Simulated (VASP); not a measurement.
Write the native input for VASP 6.6.1 that does the following.

- Task: relaxation of cell and atoms
- Functional: r2SCAN
- Potentials or basis: VASP PAW PBE potentials, release 64 (Mg, I)
- Cutoff: 600 eV
- k mesh: 6 × 6 × 1
- Occupations: fermi-dirac, width 0.02 eV
- Spin: no spin polarisation
- Dipole correction: yes
- Further INCAR settings: ALGO = Normal; EDIFF = 1e-07; IBRION = 2; EDIFFG = -0.005; NSW = 80; ISIF = 3

MgI2, a slab with vacuum:

```
Mg I
1.0
     4.09936    0.00000    0.00000
    -2.04968    3.55015    0.00000
     0.00000    0.00000   30.90767
Mg I
1 2
Direct
  0.33333 0.66667 0.29119
  0.66667 0.33333 0.35100
  0.66667 0.33333 0.23138
```

These files were run (other wordings do the same):

POSCAR

```
MgI2
1.0
    4.0993569042      0.0000000000      0.0000000000
   -2.0496784521      3.5501472182      0.0000000000
    0.0000000000      0.0000000000     30.9076676032
Mg I
1 2
Direct
    0.3333333333      0.6666666667      0.2911898793
    0.6666666667      0.3333333333      0.3510035956
    0.6666666667      0.3333333333      0.2313761630
```

INCAR.step1

```
SYSTEM = MgI2
PREC = Accurate
ENCUT = 600
ISMEAR = -1
SIGMA = 0.02
LREAL = .FALSE.
LASPH = .TRUE.
NELM = 100
LDIPOL = .TRUE.
IDIPOL = 3
DIPOL = 0.5 0.5 0.291
GGA = PE
ALGO = Normal
EDIFF = 1E-4
LWAVE = .TRUE.
LCHARG = .FALSE.
```

INCAR.step2

```
SYSTEM = MgI2
PREC = Accurate
ENCUT = 600
EDIFF = 1E-7
ISMEAR = -1
SIGMA = 0.02
LREAL = .FALSE.
LASPH = .TRUE.
NELM = 100
ALGO = Normal
ISIF = 3
LWAVE = .FALSE.
LCHARG = .FALSE.
LDIPOL = .TRUE.
IDIPOL = 3
DIPOL = 0.5 0.5 0.291
METAGGA = R2SCAN
LMIXTAU = .TRUE.
IBRION = 2
NSW = 80
EDIFFG = -0.005
ISTART = 1
```

KPOINTS

```
regular mesh
0
G
  6 6 1
  0 0 0
```

Potentials or basis: VASP PAW PBE potentials, release 64 (Mg, I).

Run with:

```sh
$ cat potpaw_PBE.64/Mg/POTCAR potpaw_PBE.64/I/POTCAR > POTCAR
$ cp INCAR.step1 INCAR
$ mpirun -np 1 vasp_std > vasp.out
$ cp INCAR.step2 INCAR
$ mpirun -np 1 vasp_std > vasp.out
```

Results of the run:

```
Relaxed cell                           : a = 4.080 Å, b = 4.080 Å, c = 30.785 Å, α = 90.00°, β = 90.00°, γ = 120.00°
Space group after relaxing (to 0.05 Å) : P-6m2 (No. 187)
Energy gained by relaxing              : 0.7 meV/atom
Ionic steps                            : 5
Largest force after relaxing           : 0.004 eV/Å
Band gap on the k mesh                 : 3.53 eV, indirect (least direct gap 3.78 eV)
```

Caveat: the PAW data sets were made with another functional, which shifts forces and pressure a little; spin-orbit coupling is left out, which moves the levels of the heavy elements.

Run time: 35 min on 1 thread of Oxide Virtual Turin-like Processor, with other jobs on the host, peak memory 0.86 GiB.
